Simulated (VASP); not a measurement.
# SnTe2 (R-3m) in VASP: further runs, part 2 of 2

VASP 6.6.1.

### Step 3. Single point, PBEsol

Contents of INCAR:

```
SYSTEM = SnTe2
PREC = Accurate
ENCUT = 500
EDIFF = 1E-6
ISMEAR = 0
SIGMA = 0.2
LREAL = .FALSE.
LASPH = .TRUE.
NELM = 120
ALGO = Normal
ISIF = 2
LWAVE = .FALSE.
LCHARG = .FALSE.
GGA = PS
NBANDS = 20
GGA_COMPAT = .FALSE.
```

Contents of KPOINTS:

```
Automatic mesh
0
G
  6 6 6
  0 0 0
```

Contents of POSCAR:

```
SnTe2
1.0
    2.0883103927      1.2056865674      6.2909642825
   -2.0883103927      1.2056865674      6.2909642825
    0.0000000000     -2.4113731348      6.2909642825
Sn Te
1 2
Direct
    0.0000000000      0.0000000000      0.0000000000
    0.2413664390      0.2413664390      0.2413664390
    0.7586335610      0.7586335610      0.7586335610
```

Potentials or basis: VASP PAW PBE potentials, release 64 (Sn_d, Te).

Run with:

```sh
$ cat potpaw_PBE.64/Sn_d/POTCAR potpaw_PBE.64/Te/POTCAR > POTCAR
$ mpirun -np 1 vasp_std > vasp.out
```

OUTCAR:

```text
SYSTEM = SnTe2
   PREC = Accurate
   ENCUT = 500
   EDIFF = 1E-6
   ISMEAR = 0
   LREAL = .FALSE.
   LASPH = .TRUE.
   NELM = 120
   ISIF = 2
   GGA = PS

 ion  position               nearest neighbor table
   1  0.000  0.000  0.000-   3 2.97   3 2.97   2 2.97   2 2.97   3 2.97   2 2.97
   2  0.241  0.241  0.241-   1 2.97   1 2.97   1 2.97
   3  0.759  0.759  0.759-   1 2.97   1 2.97   1 2.97

  LATTYP: Found a trigonal (rhomboedric) cell.
 ALAT       =     6.7372807570
 COS(alpha) =     0.8078453919

  Lattice vectors:

 A1 = (   2.0883103927,   1.2056865674,   6.2909642825)
 A2 = (  -2.0883103927,   1.2056865674,   6.2909642825)
 A3 = (   0.0000000000,  -2.4113731348,   6.2909642825)

Analysis of symmetry for initial positions (statically):
=====================================================================
 Subroutine PRICEL returns:
 Original cell was already a primitive cell.

 Routine SETGRP: Setting up the symmetry group for a
 trigonal (rhombohedral) supercell.

 Subroutine GETGRP returns: Found 12 space group operations
 (whereof 12 operations were pure point group operations)
[... 160 lines left out ...]
  ---------------------------------------------------
  ext. energy  EPLUGINS =         0.00000000
  ---------------------------------------------------
  free energy    TOTEN  =       -11.58847394 eV

  energy without entropy =      -11.54657279  energy(sigma->0) =      -11.56752337

 E-fermi :   5.9330     XC(G=0):  -9.5405

 val. band max:        5.9204034320   @ k =   0.5000   0.5000   0.3333
 cond. band min:       5.9999983924   @ k =  -0.3333   0.1667   0.1667
 fundamental gap:      0.0795949604
 Fermi energy:         5.9329709053

 k-point     1 :       0.0000    0.0000    0.0000
  band No.  band energies     occupation
      1     -15.4288      2.00000
      2     -15.4288      2.00000
      3     -15.4075      2.00000
      4     -15.4008      2.00000
      5     -15.4008      2.00000
      6      -6.6082      2.00000
[... 541 lines left out ...]
     19      13.2175      0.00000
     20      14.4450      0.00000

 [... further k-points ...]
[... 5 lines left out ...]
  --------------------------------------------------------------------------------------
  -------------------------------------------------------------------------------------
  Total       -0.3390407     -0.3390407     -0.2573009      0.0000000      0.0000000     -0.0000000
  in kB       -5.7156357     -5.7156357     -4.3376450      0.0000000      0.0000000     -0.0000000
  external PRESSURE =      -5.2563054 kB  Pullay stress =       0.0000000 kB

 VOLUME and BASIS-vectors are now :
 -----------------------------------------------------------------------------
  energy-cutoff  :      500.00
  volume of cell :       95.04
      direct lattice vectors                 reciprocal lattice vectors
     2.088310393  1.205686567  6.290964283     0.239428009  0.138233826  0.052986048
    -2.088310393  1.205686567  6.290964283    -0.239428009  0.138233826  0.052986048
     0.000000000 -2.411373135  6.290964283     0.000000000 -0.276467651  0.052986048

 POSITION                                       TOTAL-FORCE (eV/Angst)
 -----------------------------------------------------------------------------------
      0.00000      0.00000      0.00000         0.000000      0.000000     -0.000000
      0.00000      0.00000      4.55528        -0.000000      0.000000     -0.312196
      0.00000      0.00000     14.31761        -0.000000     -0.000000      0.312196
 -----------------------------------------------------------------------------------
    total drift:                                0.000000     -0.000000      0.000000

  FREE ENERGIE OF THE ION-ELECTRON SYSTEM (eV)
  ---------------------------------------------------
  free  energy   TOTEN  =       -11.5884739415 eV

  energy  without entropy=      -11.5465727909  energy(sigma->0) =      -11.56752337
```

OSZICAR:

```text
N       E                     dE             d eps       ncg     rms          rms(c)
DAV:   1     0.178326414368E+03    0.17833E+03   -0.11170E+04  1284   0.131E+03
DAV:   2     0.751168554421E+01   -0.17081E+03   -0.16521E+03  1332   0.333E+02
DAV:   3    -0.109276203001E+02   -0.18439E+02   -0.18058E+02  1584   0.101E+02
DAV:   4    -0.116283579956E+02   -0.70074E+00   -0.69835E+00  1512   0.204E+01
DAV:   5    -0.116540302981E+02   -0.25672E-01   -0.25671E-01  1768   0.408E+00    0.720E+00
DAV:   6    -0.115997702639E+02    0.54260E-01   -0.10176E-01  1600   0.357E+00    0.457E+00
DAV:   7    -0.115896972551E+02    0.10073E-01   -0.56451E-02  1660   0.207E+00    0.280E-01
DAV:   8    -0.115884754012E+02    0.12219E-02   -0.70464E-03  1560   0.892E-01    0.224E-01
DAV:   9    -0.115884686441E+02    0.67571E-05   -0.65951E-04  1476   0.184E-01    0.527E-02
DAV:  10    -0.115884714606E+02   -0.28166E-05   -0.46715E-05  1532   0.380E-02    0.286E-02
DAV:  11    -0.115884739408E+02   -0.24802E-05   -0.52649E-06  1440   0.210E-02    0.354E-03
DAV:  12    -0.115884739415E+02   -0.67166E-09   -0.27412E-07   908   0.446E-03
   1 F= -.11588474E+02 E0= -.11567523E+02  d E =-.419012E-01
```

stdout:

```text
POSCAR found type information on POSCAR SnTe
 POSCAR found :  2 types and       3 ions
 scaLAPACK will be used
 -----------------------------------------------------------------------------
|                                                                             |
|                                                                             |
|     You enforced a specific xc type in the INCAR file but a different       |
|     I HOPE YOU KNOW WHAT YOU ARE DOING!                                     |
|                                                                             |
 -----------------------------------------------------------------------------

 LDA part: xc-table for (Slater+PW92), standard interpolation
 POSCAR, INCAR and KPOINTS ok, starting setup
 FFT: planning ... GRIDC
 FFT: planning ... GRID_SOFT
 FFT: planning ... GRID
 WAVECAR not read
 entering main loop
```

Run time: 2.1 min. Hardware: 1 thread of Intel Xeon 8481C, shared host; peak memory 0.36 GiB.

What came out:

| Item | Value |
| --- | --- |
| Free energy | -11.5885 eV |
| Pressure | -0.5 GPa |
| Largest force | 0.312 eV/Å |
| Band gap on the k mesh | zero (bands 13 and 14 overlap by 0.76 eV) |

Forces on the atoms (eV/Å):
```
Sn   0.000  0.000  0.000
Te   0.000  0.000 -0.312
Te   0.000  0.000  0.312
```

Stress tensor (GPa, compression positive):
```
-0.57  0.00  0.00
 0.00 -0.57  0.00
 0.00  0.00 -0.43
```

Caveat: semilocal functionals underestimate gaps, and a narrow one can read as zero; the PAW data sets were made with another functional, which shifts forces and pressure a little; spin-orbit coupling is left out, which moves the levels of the heavy elements.

The gap in the log of VASP goes by the Fermi energy; the results here count the filled bands.